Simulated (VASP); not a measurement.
# CdS (P6_3mc) in VASP: relaxation of cell and atoms with PBEsol

Aim: the relaxation of cell and atoms of CdS with PBEsol.

Everything below comes from runs of VASP 6.6.1. Logs are shortened: lines on timing, memory, paths and dates and some standing lists are left out, and cuts for length are marked.

**1. The cell of the first run**

The structure is hexagonal, space group P6_3mc (No. 186). The conventional cell has a = 4.150 Å, b = 4.150 Å, c = 6.737 Å, α = 90.00°, β = 90.00°, γ = 120.00°. Within 3.3 Å of Cd (site symmetry 3m) lie 4 S at 2.53 to 2.54 Å. S (site symmetry 3m) has 4 Cd at 2.53 to 2.54 Å within 3.3 Å.

**2. Relaxation of cell and atoms, PBEsol**

INCAR reads:

```
ALGO     = Normal         # electronic algorithm
EDIFF    = 1E-6           # SCF threshold, eV
EDIFFG   = -0.005         # ionic threshold
ENCUT    = 600            # plane-wave cutoff, eV
GGA      = PS             # functional
IBRION   = 2              # ionic algorithm
ISIF     = 3              # what is computed and relaxed
ISMEAR   = 0              # smearing method
LASPH    = T              # aspherical terms in the spheres
LCHARG   = F              # write CHGCAR
LREAL    = F              # projectors in reciprocal space
LWAVE    = F              # write WAVECAR
NELM     = 80             # most SCF steps
NSW      = 100            # ionic steps
PREC     = Accurate       # precision mode
SIGMA    = 0.02           # smearing width, eV
```

KPOINTS reads:

```
k-points
0
Gamma
  9 9 4
```

POSCAR reads:

```
CdS
1.0
    4.1500000000      0.0000000000      0.0000000000
   -2.0750000000      3.5940054257      0.0000000000
    0.0000000000      0.0000000000      6.7370000000
Cd S
2 2
Direct
    0.3333333333      0.6666666667      0.0000000000
    0.6666666667      0.3333333333      0.5000000000
    0.3333333333      0.6666666667      0.3750000000
    0.6666666667      0.3333333333      0.8750000000
```

Potentials or basis: VASP PAW PBE potentials, release 64 (Cd, S).

The run is started by

```sh
cat potpaw_PBE.64/Cd/POTCAR potpaw_PBE.64/S/POTCAR > POTCAR
mpirun -np 1 vasp_std > vasp.out
```

OUTCAR:

```text
EDIFF = 1E-6
   EDIFFG = -0.005
   ENCUT = 600
   GGA = PS
   IBRION = 2
   ISIF = 3
   ISMEAR = 0
   LASPH = T
   LREAL = F
   NELM = 80
   NSW = 100
   PREC = Accurate

 ion  position               nearest neighbor table
   1  0.333  0.667  0.000-   3 2.53   4 2.54   4 2.54   4 2.54
   2  0.667  0.333  0.500-   4 2.53   3 2.54   3 2.54   3 2.54
   3  0.333  0.667  0.375-   1 2.53   2 2.54   2 2.54   2 2.54
   4  0.667  0.333  0.875-   2 2.53   1 2.54   1 2.54   1 2.54

  LATTYP: Found a hexagonal cell.
 ALAT       =     4.1500000000
 C/A-ratio  =     1.6233734940

  Lattice vectors:

 A1 = (   4.1500000000,   0.0000000000,   0.0000000000)
 A2 = (  -2.0750000000,   3.5940054257,   0.0000000000)
 A3 = (   0.0000000000,   0.0000000000,   6.7370000000)

Analysis of symmetry for initial positions (statically):
=====================================================================
 Subroutine PRICEL returns:
 Original cell was already a primitive cell.

 Routine SETGRP: Setting up the symmetry group for a
 hexagonal supercell.

 Subroutine GETGRP returns: Found 12 space group operations
 (whereof  6 operations were pure point group operations)
 out of a pool of 24 trial point group operations.

The static configuration has the point symmetry C_3v.
 The point group associated with its full space group is C_6v.

Analysis of symmetry for dynamics (positions and initial velocities):
=====================================================================
 Subroutine PRICEL returns:
 Original cell was already a primitive cell.

 Routine SETGRP: Setting up the symmetry group for a
 hexagonal supercell.

 Subroutine GETGRP returns: Found 12 space group operations
 (whereof  6 operations were pure point group operations)
 out of a pool of 24 trial point group operations.

The dynamic configuration has the point symmetry C_3v.
 The point group associated with its full space group is C_6v.

 Subroutine INISYM returns: Found 12 space group operations
 (whereof  6 operations are pure point group operations),
 and found     1 'primitive' translations

----------------------------------------------------------------------------------------

                                     Primitive cell

[... 108 lines left out ...]
   EFERMI =   0.00;   METHOD = LEGACY
   ISMEAR =     0;   SIGMA  =   0.02  broadening in eV -4-tet -1-fermi 0-gaus
   EFERMI_NEDOS =   21; number of points for ismear=-14 and -15
   IALGO  =     38    algorithm
   IMIX   =      4    mixing-type and parameters
     AMIX     =   0.40;   BMIX     =  1.00
     AMIX_MAG =   1.60;   BMIX_MAG =  1.00
  volume/ion in A,a.u.               =      25.12       169.52
  Fermi-wavevector in a.u.,A,eV,Ry     =   1.162727  2.197236 18.394190  1.351935
  Thomas-Fermi vector in A             =   2.299285
   LORBIT       =      0    0 simple, 1 ext, 2 COOP (PROOUT), +10 PAW based schemes
   GGA     = PS    functional components
   LHFCALC =     F    Hartree Fock is set to
   AEXX    =    0.0000 exact exchange contribution
   IVDW    =     0    specifies the selected vdW correction
   LEPSILON=     F    determine dielectric tensor
   LRPA    =     F    only Hartree local field effects (RPA)
 conjugate gradient relaxation of ions
 non-spin polarized calculation
 Gauss-broadening in eV      SIGMA  =   0.02
  energy-cutoff  :      600.00
  volume of cell :      100.48
 maximum number of plane-waves:      3378
 NGX is ok and might be reduce to    36

--------------------------------------- Ionic step        1  -------------------------------------------

 number of electron      36.0000008 magnetization

 Free energy of the ion-electron system (eV)
  ---------------------------------------------------
  ext. energy  EPLUGINS =         0.00000000
  ---------------------------------------------------
  free energy    TOTEN  =       -13.63111351 eV

  energy without entropy =      -13.63111351  energy(sigma->0) =      -13.63111351

------------------------ aborting loop because EDIFF is reached ----------------------------------------

  FORCE on cell =-STRESS in cart. coord.  units (eV):
  Direction    XX          YY          ZZ          XY          YZ          ZX
  --------------------------------------------------------------------------------------
  -------------------------------------------------------------------------------------
  Total       -0.4391276     -0.4391276     -0.0662353      0.0000000      0.0000000      0.0000000
  in kB       -7.0017723     -7.0017723     -1.0561045      0.0000000      0.0000000      0.0000000
  external PRESSURE =      -5.0198830 kB  Pullay stress =       0.0000000 kB
[... 95 lines left out ...]
  FREE ENERGIE OF THE ION-ELECTRON SYSTEM (eV)
  ---------------------------------------------------
  free  energy   TOTEN  =       -13.6342893794 eV

  energy  without entropy=      -13.6342893794  energy(sigma->0) =      -13.63428938

[... ionic steps 4 to 7 ...]

--------------------------------------- Ionic step        8  -------------------------------------------

 number of electron      36.0000004 magnetization

------------------------ aborting loop because EDIFF is reached ----------------------------------------
[... 71 lines left out ...]
--------------------------------------- Ionic step       10  -------------------------------------------

 number of electron      36.0000004 magnetization

 Free energy of the ion-electron system (eV)
  ---------------------------------------------------
  ext. energy  EPLUGINS =         0.00000000
  ---------------------------------------------------
  free energy    TOTEN  =       -13.63432585 eV

  energy without entropy =      -13.63432585  energy(sigma->0) =      -13.63432585

 E-fermi :   1.3021     XC(G=0):  -9.3615

 val. band max:        1.1936469890   @ k =   0.0000   0.0000   0.0000
 cond. band min:       2.2778187692   @ k =   0.0000   0.0000   0.0000
 fundamental gap:      1.0841717802
 Fermi energy:         1.3020876327

 k-point     1 :       0.0000    0.0000    0.0000
  band No.  band energies     occupation
      1     -11.1825      2.00000
      2     -10.7385      2.00000
      3      -6.5086      2.00000
      4      -6.5007      2.00000
      5      -6.5007      2.00000
      6      -6.4156      2.00000
[... 589 lines left out ...]
     21       6.1460      0.00000
     22       7.8560      0.00000

 [... further k-points ...]
[... 5 lines left out ...]
  --------------------------------------------------------------------------------------
  -------------------------------------------------------------------------------------
  Total       -0.0172802     -0.0172802      0.0153086      0.0000000      0.0000000      0.0000000
  in kB       -0.2784860     -0.2784860      0.2467123      0.0000000      0.0000000      0.0000000
  external PRESSURE =      -0.1034199 kB  Pullay stress =       0.0000000 kB
[... 19 lines left out ...]
  FREE ENERGIE OF THE ION-ELECTRON SYSTEM (eV)
  ---------------------------------------------------
  free  energy   TOTEN  =       -13.6343258477 eV

  energy  without entropy=      -13.6343258477  energy(sigma->0) =      -13.63432585

 reached required accuracy - stopping structural energy minimisation
```

OSZICAR:

```text
N       E                     dE             d eps       ncg     rms          rms(c)
DAV:   1     0.271573122800E+03    0.27157E+03   -0.19195E+04  1584   0.168E+03
DAV:   2     0.117913186694E+01   -0.27039E+03   -0.26317E+03  1758   0.379E+02
DAV:   3    -0.144456661796E+02   -0.15625E+02   -0.15572E+02  1950   0.905E+01
[... 71 lines left out ...]
DAV:   1    -0.136344664498E+02   -0.15261E-03   -0.22530E-02  1584   0.103E+00    0.630E-02
DAV:   2    -0.136343707485E+02    0.95701E-04   -0.32857E-04  1888   0.169E-01    0.340E-02
DAV:   3    -0.136343296294E+02    0.41119E-04   -0.66009E-05  1860   0.670E-02    0.143E-02
DAV:   4    -0.136343261181E+02    0.35113E-05   -0.96201E-06  1874   0.276E-02    0.800E-03
DAV:   5    -0.136343258477E+02    0.27040E-06   -0.45943E-07   798   0.691E-03
  10 F= -.13634326E+02 E0= -.13634326E+02  d E =-.398527E-04
```

Wall time 4.7 min (1 thread of Intel Xeon Platinum 8488C (Sapphire Rapids), shared host); peak memory 0.31 GiB.

What came out:

* Free energy: -13.6343 eV
* Relaxed volume: 24.85 Å³/atom
* Relaxed cell: a = 4.132 Å, b = 4.132 Å, c = 6.722 Å, α = 90.00°, β = 90.00°, γ = 120.00°
* Space group after relaxing (to 0.1 Å): P6_3mc (No. 186)
* Energy gained by relaxing: 0.8 meV/atom
* Ionic steps: 10
* Pressure after relaxing: 0.0 GPa
* Largest force after relaxing: 0.004 eV/Å
* Band gap on the k mesh: 1.08 eV

Forces in eV/Å, atoms in the order of the input:
```
Cd   0.000  0.000 -0.004
Cd   0.000  0.000 -0.004
S    0.000  0.000  0.004
S    0.000  0.000  0.004
```

The path:
| step | energy change (eV) | largest force (eV/Å) | pressure (GPa) | volume (Å³) |
| --- | --- | --- | --- | --- |
| 1 | 0.0000 | 0.0669 | -0.50 | 100.48 |
| 2 | -0.0032 | 0.0018 | 0.05 | 99.34 |
| 3 | -0.0032 | 0.0054 | 0.00 | 99.40 |
| 4 | -0.0032 | 0.0066 | 0.00 | 99.42 |
| 5 | -0.0024 | 0.0374 | -0.34 | 99.95 |
| 6 | -0.0032 | 0.0077 | -0.01 | 99.45 |
| 7 | -0.0032 | 0.0075 | -0.02 | 99.44 |
| 8 | -0.0032 | 0.0059 | 0.00 | 99.43 |
| 9 | -0.0032 | 0.0026 | 0.02 | 99.40 |
| 10 | -0.0032 | 0.0039 | -0.01 | 99.42 |

Final structure:
```
Cd S
1.0
     4.13240    0.00000    0.00000
    -2.06620    3.57876    0.00000
     0.00000    0.00000    6.72234
Cd S
2 2
Direct
  0.33333 0.66667 0.99927
  0.66667 0.33333 0.49927
  0.33333 0.66667 0.37573
  0.66667 0.33333 0.87573
```

Caveat: the PAW data sets were made with another functional, which shifts forces and pressure a little. A hybrid or GW would open this gap; PBEsol tends to underestimate it.
